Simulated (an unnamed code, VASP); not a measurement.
Ta2N in VASP and in the unnamed code

```
CELL_PARAMETERS angstrom
3.11286 0.00000 0.00000
-1.55643 2.69582 0.00000
0.00000 0.00000 4.86984
ATOMIC_POSITIONS crystal
Ta 0.33333 0.66667 0.25471
Ta 0.66667 0.33333 0.74529
N 0.00000 0.00000 0.00000
```

Alike in both runs: functional r2SCAN; k mesh 10 × 10 × 6; occupations fermi-dirac, width 0.05 eV; no spin polarisation; Hubbard terms Ta d U = 5.0 eV.

```csv
,VASP,unnamed code
version,VASP 6.6.1,unnamed code
potentials or method,"VASP PAW PBE potentials, release 64 (Ta_sv_GW, N)",unnamed-code PAW
plane-wave cutoff (eV),770,500
valence electrons in the cell,31,31
task,single point,band structure
```

VASP gave:

| Property | Result |
| --- | --- |
| gap on the k mesh at the Fermi level (eV) | none |
| pressure (GPa) | 9.3 |
| traceless stress, the component that is largest in VASP (GPa) | 5.25 |
| rms of the force components (eV/Å) | 0.342 |

Problem. What did the unnamed code give for the same quantities?

Solution. gap on the k mesh at the Fermi level (eV): none; pressure (GPa): -1.6; traceless stress, the component that is largest in VASP (GPa): 6.16; rms of the force components (eV/Å): 0.131.

VASP's potentials were made for PBE, not for r2SCAN. The programs project onto different local orbitals, so the same U acts differently, and such runs can settle in different states. Atom by atom the forces differ by 0.211 eV/Å (rms over components). A gap of «none» marks a metal or a gap that the smearing closes.

Spin-orbit coupling is off throughout.

Cost of the runs:

- unnamed code: 9.6 s of wall time on 2 threads of an Arm Neoverse V1, started by `dft run input.yaml --threads 2 --pin off --max-ram 5632MiB --backend cpu --events-out ev --progress --plain --runs-dir out`.

Each time is that of a single run on a host shared with other jobs, which can slow it. A time includes anything else that the run computed. The unnamed code was a development build. These times show the scale of the cost.
